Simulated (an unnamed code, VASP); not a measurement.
**One calculation of CuAu3, two programs**

Contents of POSCAR:

```
CuAu3
1.0
    4.0109680156      0.0000000000      0.0000000000
    0.0000000000      4.0109680156      0.0000000000
    0.0000000000      0.0000000000      4.0109680156
Cu Au
1 3
Direct
    0.0000000000      0.0000000000      0.0000000000
    0.0000000000      0.5000000000      0.5000000000
    0.5000000000      0.0000000000      0.5000000000
    0.5000000000      0.5000000000      0.0000000000
```

The input INCAR.step1:

```
SYSTEM = CuAu3
ALGO     = Normal         ! electronic algorithm
EDIFF    = 1E-4           ! SCF threshold, eV
ENCUT    = 520            ! plane-wave cutoff, eV
GGA      = PE             ! functional
ISMEAR   = 0              ! smearing method
LASPH    = .True.         ! aspherical terms in the spheres
LCHARG   = .False.        ! write CHGCAR
LREAL    = .False.        ! projectors in reciprocal space
LWAVE    = .True.         ! write WAVECAR
NBANDS   = 30             ! bands
NELM     = 80             ! most SCF steps
PREC     = Accurate       ! precision mode
SIGMA    = 0.1            ! smearing width, eV
```

INCAR.step2

```
SYSTEM = CuAu3
ALGO     = Normal         ! electronic algorithm
EDIFF    = 1E-6           ! SCF threshold, eV
ENCUT    = 520            ! plane-wave cutoff, eV
ISIF     = 2              ! what is computed and relaxed
ISMEAR   = 0              ! smearing method
ISTART   = 1            
LASPH    = .True.         ! aspherical terms in the spheres
LCHARG   = .True.         ! write CHGCAR
LELF     = .True.         ! ELF
LMIXTAU  = .True.       
LREAL    = .False.        ! projectors in reciprocal space
LVHAR    = .True.       
LWAVE    = .False.        ! write WAVECAR
METAGGA  = R2SCAN         ! meta-GGA
NBANDS   = 30             ! bands
NELM     = 80             ! most SCF steps
PREC     = Accurate       ! precision mode
SIGMA    = 0.1            ! smearing width, eV
```

The input KPOINTS:

```
k-points
0
Gamma
  14 14 14
  0 0 0
```

Input for the unnamed code:

```yaml
crystal:
  lattice:
    - [4.0109680155, 0.0, 0.0]
    - [0.0, 4.0109680155, 0.0]
    - [0.0, 0.0, 4.0109680155]
  atoms:
    - { symbol: Cu, position: [0.0, 0.0, 0.0] }
    - { symbol: Au, position: [0.0, 0.5, 0.5] }
    - { symbol: Au, position: [0.5, 0.0, 0.5] }
    - { symbol: Au, position: [0.5, 0.5, 0.0] }
basis:
  ecutwfc: 500
kpoints:
  mp_grid: { grid: [14, 14, 14] }
hamiltonian:
  xc: r2scan
scf:
  occupations: { method: gaussian, width: 0.1 }
output:
  forces: true
  stress: true
  eigenvalues: true
```

Alike in both runs: task single point; functional r2SCAN; k mesh 14 × 14 × 14; occupations gaussian, width 0.1 eV; no spin polarisation.

|  | VASP | unnamed code |
| --- | --- | --- |
| version | VASP 6.6.1 | unnamed code |
| potentials or method | VASP PAW PBE potentials, release 64 (Cu, Au) | scalar-relativistic, plane waves, PAW |
| plane-wave cutoff (eV) | 520 | 500 |
| valence electrons in the cell | 44 | 76 |

The unnamed code gave:

* gap on the k mesh at the Fermi level (eV): none
* pressure (GPa): -0.1

Q: What did VASP give for the same quantities?

A: gap on the k mesh at the Fermi level (eV): none; pressure (GPa): 0.2.

VASP's potentials were made for PBE, not for r2SCAN. A gap of «none» marks a metal or a gap that the smearing closes. With one functional, cell and mesh, what is left measures potentials, basis and numerics. VASP's potentials hold 44 valence electrons a cell and the unnamed code's 76, so a difference there can come from the potentials and not from the codes.

Spin-orbit coupling is off throughout.

Cost of the runs:

|  | unnamed code | VASP |
| --- | --- | --- |
| wall time | 46 s | not given |
| run on | 1 thread | 1 core |
| processor | Arm Neoverse V1 | AMD EPYC 7R43 (Zen 3) |
| launch command | `dft run input.yaml --threads 1 --pin off --max-ram 2560MiB --backend cpu --events-out ev --progress --plain --runs-dir out` | `mpirun -np 1 vasp_std > vasp.out` |

Each time is that of a single run on a shared host, so it is rough. A run may also have computed things that aren't shown. The unnamed code was a development build.
